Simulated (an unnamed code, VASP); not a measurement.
# ScAlN2 in VASP and in the unnamed code

```
Sc Al N
1.0
     2.97719    0.00000    0.00000
     0.00000    3.24130    0.00000
     0.00000    0.00000    5.36211
Sc Al N
1 1 2
Direct
  0.00000 0.00000 0.00000
  0.50000 0.50000 0.50000
  0.00000 0.50000 0.26299
  0.00000 0.50000 0.73701
```

Alike in both runs: task single point; functional PBE; k mesh 16 × 14 × 10; occupations gaussian, width 0.1 eV; no spin polarisation.

|  | VASP | unnamed code |
| --- | --- | --- |
| version | VASP 6.6.1 | unnamed code |
| potentials or method | VASP PAW PBE potentials, release 64 (Sc_sv, Al, N) | scalar-relativistic, plane waves, PAW |
| plane-wave cutoff (eV) | 600 | 420 |
| valence electrons in the cell | 24 | 24 |

VASP gave:

```
gap on the k mesh at the Fermi level (eV)                     : none
pressure (GPa)                                                : 0.2
traceless stress, the component that is largest in VASP (GPa) : -0.42
rms of the force components (eV/Å)                            : 0.030
```

Q: What did the unnamed code give for the same quantities?

A: gap on the k mesh at the Fermi level (eV): none; pressure (GPa): 0.0; traceless stress, the component that is largest in VASP (GPa): 0.00; rms of the force components (eV/Å): 0.001.

Atom by atom the forces differ by 0.029 eV/Å (rms over components). A gap of «none» marks a metal or a gap that the smearing closes. With one functional, cell and mesh, what is left measures potentials, basis and numerics.

Run times:

- unnamed code: 69 s of wall time on 1 thread of an Arm Neoverse V2, started by `dft run input.yaml --threads 1 --pin off --max-ram 2560MiB --backend cpu --events-out ev --progress --plain --runs-dir out`.

Each time is that of a single run on a shared host, so it is rough. A run may also have computed things that aren't shown. The unnamed code was a development build.
